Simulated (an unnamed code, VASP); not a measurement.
## One calculation of CoSn2, two programs

File INCAR:

```
SYSTEM = CoSn2
PREC = Accurate ; ENCUT = 600
EDIFF = 1E-6 ; ISMEAR = 0
SIGMA = 0.1 ; LREAL = .FALSE.
LASPH = .TRUE. ; NELM = 100
ALGO = Fast ; ISIF = 3
LWAVE = .FALSE. ; LCHARG = .FALSE.
GGA = PS ; IBRION = 2
NSW = 100 ; EDIFFG = -0.005
```

The input KPOINTS:

```
Automatic mesh
0
G
  8 8 8
  0 0 0
```

Contents of POSCAR:

```
CoSn2
1.0
   -3.1825000000      3.1825000000      2.7285000000
    3.1825000000     -3.1825000000      2.7285000000
    3.1825000000      3.1825000000     -2.7285000000
Co Sn
2 4
Direct
    0.2500000000      0.2500000000      0.0000000000
    0.7500000000      0.7500000000      0.0000000000
    0.6580000000      0.1580000000      0.8160000000
    0.1580000000      0.3420000000      0.5000000000
    0.3420000000      0.8420000000      0.1840000000
    0.8420000000      0.6580000000      0.5000000000
```

Input for the unnamed code:

```yaml
crystal:
  lattice:
    - [-3.1825, 3.1825, 2.7285]
    - [3.1825, -3.1825, 2.7285]
    - [3.1825, 3.1825, -2.7285]
  atoms:
    - { symbol: Co, position: [0.25, 0.25, 0.0] }
    - { symbol: Co, position: [0.75, 0.75, 0.0] }
    - { symbol: Sn, position: [0.658, 0.158, 0.816] }
    - { symbol: Sn, position: [0.158, 0.342, 0.5] }
    - { symbol: Sn, position: [0.342, 0.842, 0.184] }
    - { symbol: Sn, position: [0.842, 0.658, 0.5] }
basis:
  ecutwfc: 420
kpoints:
  mp_grid: { grid: [8, 8, 8] }
hamiltonian:
  xc: pbesol
scf:
  occupations: { method: gaussian, width: 0.1 }
output:
  forces: true
  stress: true
  eigenvalues: true
  write_density: true
  write_potential: true
  elf: true
  volumetric_format: npy
relax:
  adjacent_minimum: "off"
  f_tol: 0.005
  max_steps: 80
  cell: { stress_tol: 0.05 }
```

Alike in both runs: task relaxation of cell and atoms; functional PBEsol; k mesh 8 × 8 × 8; occupations gaussian, width 0.1 eV; no spin polarisation.

|  | VASP | unnamed code |
| --- | --- | --- |
| version | VASP 6.6.1 | unnamed code |
| potentials or method | VASP PAW PBE potentials, release 64 (Co, Sn_d) | scalar-relativistic, plane waves, PAW |
| plane-wave cutoff (eV) | 600 | 420 |
| valence electrons in the cell | 74 | 90 |

|  | VASP | unnamed code | unnamed code less VASP |
| --- | --- | --- | --- |
| gap on the k mesh at the Fermi level, each at its own relaxed structure (eV) | none | none | - |
| relaxed volume (Å³/atom) | 17.73 | 17.74 | +0.004 |
| relaxed length of the cell vector where the two differ most in proportion (Å) | 5.196 | 5.196 | +0.0005 |

VASP's potentials were made for PBE, not for PBEsol. A gap of «none» marks a metal or a gap that the smearing closes. VASP's potentials hold 74 valence electrons a cell and the unnamed code's 90, so a difference there can come from the potentials and not from the codes.

Run times:

|  | unnamed code | VASP |
| --- | --- | --- |
| wall time | 94 s | not given |
| run on | 2 threads | 1 core |
| processor | Arm Neoverse V1 | AMD EPYC 7R43 (Zen 3) |
| launch command | `dft run input.yaml --threads 2 --pin off --max-ram 5120MiB --backend cpu --events-out ev --progress --plain --runs-dir out` | `mpirun -np 1 vasp_std > vasp.out` |

Each run was timed once on a host shared with other jobs, which can slow it. The unnamed code's time covers its whole relaxation, of 6 steps. The unnamed code was a development build.
